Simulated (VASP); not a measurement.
# WSeS in VASP: single point with PBEsol+D4

Aim: the single point of WSeS with PBEsol+D4.

Everything below comes from runs of VASP 6.6.1. Logs are shortened: lines on timing, memory, paths and dates and some standing lists are left out, and cuts for length are marked.

### 1 The cell of the first run

The cell holds a slab with vacuum, 3 atoms: a = 3.189 Å, b = 3.189 Å, c = 24.520 Å, α = 90.00°, β = 90.00°, γ = 120.00°.

### 2 Single point, PBEsol+D4

Contents of INCAR:

```
SYSTEM = WSeS
PREC = Accurate
ENCUT = 400
EDIFF = 1E-6
ISMEAR = 0
SIGMA = 0.04
LREAL = .FALSE.
LASPH = .TRUE.
NELM = 120
ALGO = Normal
ISIF = 2
LWAVE = .FALSE.
LCHARG = .TRUE.
LDIPOL = .TRUE.
IDIPOL = 3
DIPOL = 0.5 0.5 0.621
GGA = PS
IVDW = 13
LELF = .TRUE.
LVHAR = .TRUE.
LVACPOTAV = .TRUE.
NBANDS = 20
GGA_COMPAT = .FALSE.
NELMDL = -8
```

Contents of KPOINTS:

```
regular mesh
0
G
  12 12 1
  0 0 0
```

Contents of POSCAR:

```
WSeS
1.0
    3.1894747277      0.0000000000      0.0000000000
   -1.5947373639      2.7621661389      0.0000000000
    0.0000000000      0.0000000000     24.5200000000
S W Se
1 1 1
Direct
    0.3333333333      0.6666666667      0.5556477460
    0.6666666667      0.3333333333      0.6183475040
    0.3333333333      0.6666666667      0.6880853427
```

Potentials or basis: VASP PAW PBE potentials, release 64 (S, W_sv, Se).

On the command line:

```
> cat potpaw_PBE.64/S/POTCAR potpaw_PBE.64/W_sv/POTCAR potpaw_PBE.64/Se/POTCAR > POTCAR
> mpirun -np 1 vasp_std > vasp.out
```

OUTCAR:

```text
SYSTEM = WSeS
   PREC = Accurate
   ENCUT = 400
   EDIFF = 1E-6
   ISMEAR = 0
   LREAL = .FALSE.
   LASPH = .TRUE.
   NELM = 120
   ISIF = 2
   GGA = PS
   IVDW = 13
   NELMDL = -8

 ion  position               nearest neighbor table
   1  0.333  0.667  0.556-   2 2.40   2 2.40   2 2.40
   2  0.667  0.333  0.618-   1 2.40   1 2.40   1 2.40   3 2.51   3 2.51   3 2.51
   3  0.333  0.667  0.688-   2 2.51   2 2.51   2 2.51

  LATTYP: Found a hexagonal cell.
 ALAT       =     3.1894747277
 C/A-ratio  =     7.6877862637

  Lattice vectors:

 A1 = (   3.1894747277,   0.0000000000,   0.0000000000)
 A2 = (  -1.5947373639,   2.7621661389,   0.0000000000)
 A3 = (   0.0000000000,   0.0000000000,  24.5200000000)

Analysis of symmetry for initial positions (statically):
=====================================================================
 Subroutine PRICEL returns:
 Original cell was already a primitive cell.

 Routine SETGRP: Setting up the symmetry group for a
 hexagonal supercell.

 Subroutine GETGRP returns: Found  6 space group operations
 (whereof  6 operations were pure point group operations)
 out of a pool of 24 trial point group operations.

The static configuration has the point symmetry C_3v.

Analysis of symmetry for dynamics (positions and initial velocities):
=====================================================================
 Subroutine PRICEL returns:
 Original cell was already a primitive cell.

 Routine SETGRP: Setting up the symmetry group for a
 hexagonal supercell.

 Subroutine GETGRP returns: Found  6 space group operations
 (whereof  6 operations were pure point group operations)
 out of a pool of 24 trial point group operations.

The dynamic configuration has the point symmetry C_3v.

 Subroutine INISYM returns: Found  6 space group operations
 (whereof  6 operations are pure point group operations),
 and found     1 'primitive' translations

----------------------------------------------------------------------------------------

                                     Primitive cell

  volume of cell :     216.0177

  direct lattice vectors                    reciprocal lattice vectors
     3.189474728  0.000000000  0.000000000     0.313531251  0.181017352  0.000000000
    -1.594737364  2.762166139  0.000000000     0.000000000  0.362034704  0.000000000
     0.000000000  0.000000000 24.520000000     0.000000000  0.000000000  0.040783034

  length of vectors
     3.189474728  3.189474728 24.520000000     0.362034704  0.362034704  0.040783034

[... 81 lines left out ...]
   NFREE  =      0    steps in history (QN), initial steepest desc. (CG)
   ISIF   =      2    stress and relaxation
   ISYM   =      2    0-nonsym 1-usesym 2-fastsym
   POTIM  = 0.5000    time-step for ionic-motion
   TEBEG  =    0.0;   TEEND  =   0.0 temperature during run
   PSTRESS=    0.0 pullay stress
   NELECT =      26.0000    total number of electrons
   NUPDOWN=      -1.0000    fix difference up-down
   EMIN   =  10.00;   EMAX   =-10.00  energy-range for DOS
   EFERMI =   0.00;   METHOD = LEGACY
   ISMEAR =     0;   SIGMA  =   0.04  broadening in eV -4-tet -1-fermi 0-gaus
   EFERMI_NEDOS =   21; number of points for ismear=-14 and -15
   IALGO  =     38    algorithm
   IMIX   =      4    mixing-type and parameters
     AMIX     =   0.40;   BMIX     =  1.00
     AMIX_MAG =   1.60;   BMIX_MAG =  1.00
  volume/ion in A,a.u.               =      72.01       485.92
  Fermi-wavevector in a.u.,A,eV,Ry     =   0.808294  1.527455  8.889224  0.653340
  Thomas-Fermi vector in A             =   1.917073
   LORBIT       =      0    0 simple, 1 ext, 2 COOP (PROOUT), +10 PAW based schemes
   GGA     = PS    functional components
   LHFCALC =     F    Hartree Fock is set to
   AEXX    =    0.0000 exact exchange contribution
   IVDW    =    13    specifies the selected vdW correction
   LEPSILON=     F    determine dielectric tensor
   LRPA    =     F    only Hartree local field effects (RPA)
 non-spin polarized calculation
 Gauss-broadening in eV      SIGMA  =   0.04
  energy-cutoff  :      400.00
  volume of cell :      216.02
 maximum number of plane-waves:      3955
 NGX is ok and might be reduce to    24
   NGX = 11   NGY = 11   NGZ = 79

 dipolmoment           0.000000      0.000000      0.000017 electrons x Angstroem

 number of electron      26.0000001 magnetization

 dipolmoment           0.000000      0.000000     -0.033211 electrons x Angstroem

 Free energy of the ion-electron system (eV)
  ---------------------------------------------------
  ext. energy  EPLUGINS =         0.00000000
  ---------------------------------------------------
  free energy    TOTEN  =       -24.20895848 eV

  energy without entropy =      -24.20895848  energy(sigma->0) =      -24.20895848

 E-fermi :  -2.0451     XC(G=0):  -3.2709

 val. band max:       -2.3575957277   @ k =   0.3333   0.3333   0.0000
 cond. band min:      -0.5495298629   @ k =   0.1667   0.1667   0.0000
 fundamental gap:      1.8080658648
 Fermi energy:        -2.0450621673

 k-point     1 :       0.0000    0.0000    0.0000
  band No.  band energies     occupation
      1     -76.2272      2.00000
      2     -40.5157      2.00000
      3     -40.3215      2.00000
      4     -40.3215      2.00000
      5     -17.3439      2.00000
      6     -15.7649      2.00000
[... 426 lines left out ...]
     19       4.5953      0.00000
     20       6.8203      0.00000

------------------------ aborting loop because EDIFF is reached ----------------------------------------

  DFT-D4 for vdW energy calculation

  Edisp (eV):   -0.55542

  FORCE on cell =-STRESS in cart. coord.  units (eV):
  Direction    XX          YY          ZZ          XY          YZ          ZX
  --------------------------------------------------------------------------------------
  -------------------------------------------------------------------------------------
  Total       0.09732     0.09732     0.14843    -0.00000    -0.00000    -0.00000
  in kB       0.72180     0.72180     1.10089    -0.00000    -0.00000    -0.00000
  external pressure =        0.85 kB  Pullay stress =        0.00 kB

 VOLUME and BASIS-vectors are now :
 -----------------------------------------------------------------------------
  energy-cutoff  :      400.00
  volume of cell :      216.02
      direct lattice vectors                 reciprocal lattice vectors
     3.189474728  0.000000000  0.000000000     0.313531251  0.181017352  0.000000000
    -1.594737364  2.762166139  0.000000000     0.000000000  0.362034704  0.000000000
     0.000000000  0.000000000 24.520000000     0.000000000  0.000000000  0.040783034

 POSITION                                       TOTAL-FORCE (eV/Angst)
 -----------------------------------------------------------------------------------
     -0.00000      1.84144     13.62448         0.000000     -0.000000     -0.027982
      1.59474      0.92072     15.16188        -0.000000      0.000000     -0.044965
     -0.00000      1.84144     16.87185         0.000000     -0.000000      0.072947
 -----------------------------------------------------------------------------------
    total drift:                                0.000000      0.000000      0.000380

  FREE ENERGIE OF THE ION-ELECTRON SYSTEM (eV)
  ---------------------------------------------------
  free  energy   TOTEN  =       -24.7643780710 eV

  energy  without entropy=      -24.7643780710  energy(sigma->0) =      -24.76437807

 vacuum level on the upper side and lower side of the slab         2.730         3.412
```

OSZICAR:

```text
N       E                     dE             d eps       ncg     rms          rms(c)
DAV:   1     0.158822849233E+03    0.15882E+03   -0.12125E+04   912   0.834E+02
DAV:   2    -0.119840380575E+02   -0.17081E+03   -0.16674E+03  1004   0.217E+02
DAV:   3    -0.251551055581E+02   -0.13171E+02   -0.13102E+02  1072   0.601E+01
[... 19 lines left out ...]
DAV:  23    -0.242089480614E+02   -0.86591E-05   -0.19363E-07   756   0.239E-03    0.875E-04
DAV:  24    -0.242089548571E+02   -0.67957E-05   -0.14370E-07   692   0.107E-03    0.619E-04
DAV:  25    -0.242089571003E+02   -0.22432E-05   -0.40574E-08   684   0.576E-04    0.191E-04
DAV:  26    -0.242089583443E+02   -0.12440E-05   -0.39809E-08   632   0.443E-04    0.115E-04
DAV:  27    -0.242089584785E+02   -0.13414E-06   -0.20815E-09   564   0.159E-04
   1 F= -.24764378E+02 E0= -.24764378E+02  d E =-.962116E-30
```

stdout:

```text
POSCAR found type information on POSCAR S W Se
 POSCAR found :  3 types and       3 ions
 scaLAPACK will be used
 -----------------------------------------------------------------------------
|                                                                             |
[... 23 lines left out ...]
|     field-free region was found. Please increase the size of  your cell     |
|     in the dimension of the dipole correction to obtain accurate            |
|     workfunction values.                                                    |
|                                                                             |
 -----------------------------------------------------------------------------
```

It took 1.9 min on 1 thread of Intel Xeon 8481C, shared host; peak memory 0.31 GiB.

Results:

- Free energy: -24.7644 eV
- Largest force: 0.073 eV/Å
- Band gap on the k mesh: 1.81 eV (least direct gap 1.90 eV)
- Dispersion energy per atom: -0.185 eV

Forces in eV/Å, atoms in the order of the input:
```
S    0.000  0.000 -0.028
W    0.000  0.000 -0.045
Se   0.000  0.000  0.073
```

Caveat: the PAW data sets were made with another functional, which shifts forces and pressure a little; spin-orbit coupling is left out, which moves the levels of the heavy elements.
